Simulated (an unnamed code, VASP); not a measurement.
**WS2 in VASP and in the unnamed code**

Contents of INCAR:

```
PREC = Accurate
ENCUT = 520
EDIFF = 1E-7
ISMEAR = 0
SIGMA = 0.05
LREAL = F
LASPH = T
NELM = 80
ALGO = Normal
ISIF = 2
LWAVE = F
LCHARG = F
GGA = CA
NBANDS = 35
```

The input KPOINTS:

```
Automatic mesh
0
Gamma
  12 12 4
```

Contents of POSCAR:

```
WS2
1.0
    3.1265905160      0.0000000000      0.0000000000
   -1.5632952580      2.7077068141      0.0000000000
    0.0000000000      0.0000000000     12.1520250223
W S
2 4
Direct
    0.3333333333      0.6666666667      0.2500000000
    0.6666666667      0.3333333333      0.7500000000
    0.3333333333      0.6666666667      0.6214323947
    0.6666666667      0.3333333333      0.1214323947
    0.3333333333      0.6666666667      0.8785676053
    0.6666666667      0.3333333333      0.3785676053
```

Input for the unnamed code:

```yaml
crystal:
  lattice:
    - [3.126590516, 0.0, 0.0]
    - [-1.563295258, 2.7077068141, 0.0]
    - [0.0, 0.0, 12.1520250223]
  atoms:
    - { symbol: W, position: [0.3333333333, 0.6666666667, 0.25] }
    - { symbol: W, position: [0.6666666667, 0.3333333333, 0.75] }
    - { symbol: S, position: [0.3333333333, 0.6666666667, 0.6214323947] }
    - { symbol: S, position: [0.6666666667, 0.3333333333, 0.1214323947] }
    - { symbol: S, position: [0.3333333333, 0.6666666667, 0.8785676053] }
    - { symbol: S, position: [0.6666666667, 0.3333333333, 0.3785676053] }
basis:
  ecutwfc: 420
kpoints:
  mp_grid: { grid: [12, 12, 4] }
hamiltonian:
  xc: lda
  pseudopotentials: { kind: paw, paw: { folder: soft_1 } }
scf:
  occupations: { method: gaussian, width: 0.05 }
output:
  forces: true
  stress: true
  eigenvalues: true
```

Alike in both runs: task single point; functional LDA; k mesh 12 × 12 × 4; occupations gaussian, width 0.05 eV; no spin polarisation.

|  | VASP | unnamed code |
| --- | --- | --- |
| version | VASP 6.6.1 | unnamed code |
| potentials or method | VASP PAW LDA potentials, release 64 (W_sv, S) | scalar-relativistic, plane waves, PAW |
| plane-wave cutoff (eV) | 520 | 420 |
| valence electrons in the cell | 52 | 52 |

```csv
,VASP,unnamed code,unnamed code less VASP
gap on the k mesh at the Fermi level (eV),0.85,0.84,-0.010
least direct gap on the mesh (eV),1.89,1.88,-0.010
pressure (GPa),0.4,0.0,-0.38
rms of the force components (eV/Å),0.020,0.001,-0.0185
```

The unnamed code warns that its potentials were made for another functional, while VASP's fit it. LDA's correlation is that of Perdew and Zunger in VASP and of Perdew and Wang (1992) in the unnamed code. Atom by atom the forces differ by 0.021 eV/Å (rms over components).

Neither program's run includes spin-orbit coupling.

How long it took:

|  | VASP | unnamed code |
| --- | --- | --- |
| wall time | not given | 7.7 s |
| run on | 1 core | 2 threads |
| processor | Intel Xeon Platinum 8259CL (Skylake/Cascade Lake) | Arm Neoverse V1 |
| launch command | `mpirun -np 1 vasp_std > vasp.out` | `dft run input.yaml --threads 2 --pin off --max-ram 4096MiB --backend cpu --events-out ev --progress --plain --runs-dir out` |

Each time is that of a single run on a shared host, so it is rough. A run may also have computed things that aren't shown. The unnamed code was a development build. These times show the scale of the cost.
